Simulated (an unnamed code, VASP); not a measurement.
## One calculation of Ba2TeS, two programs

```
CELL_PARAMETERS angstrom
4.84013 0.00000 0.00000
0.00000 4.84013 0.00000
0.00000 0.00000 6.85114
ATOMIC_POSITIONS crystal
S 0.00000 0.00000 0.00000
Ba 0.00000 0.00000 0.50000
Ba 0.50000 0.50000 0.00000
Te 0.50000 0.50000 0.50000
```

Alike in both runs: task single point; functional r2SCAN; k mesh 4 × 4 × 4; no spin polarisation.

```csv
,VASP,unnamed code
version,VASP 6.6.1,unnamed code
potentials or method,"VASP PAW PBE potentials, release 64 (S, Ba_sv, Te)","plane waves, PAW"
plane-wave cutoff (eV),520,500
occupations,"gaussian, width 0.01 eV",fixed
valence electrons in the cell,32,42
```

```csv
,VASP,unnamed code,unnamed code less VASP
gap on the k mesh at the Fermi level (eV),2.12,2.19,+0.077
pressure (GPa),-0.6,-1.0,-0.36
```

VASP's potentials were made for PBE, not for r2SCAN. VASP's potentials hold 32 valence electrons a cell and the unnamed code's 42, so a difference there can come from the potentials and not from the codes.

Neither program's run includes spin-orbit coupling.

Run times:

|  | VASP | unnamed code |
| --- | --- | --- |
| wall time | not given | 12 s |
| run on | 1 core | 2 threads |
| processor | Intel Xeon 8259CL | Arm Neoverse N1 |
| launch command | `mpirun -np 1 vasp_std > vasp.out` | `dft run input.yaml --threads 2 --pin off --max-ram 2764MiB --backend cpu --events-out ev --progress --plain --runs-dir out` |

Each time is that of a single run on a host shared with other jobs, which can slow it. A time includes anything else that the run computed. The unnamed code was a development build. These times show the scale of the cost.
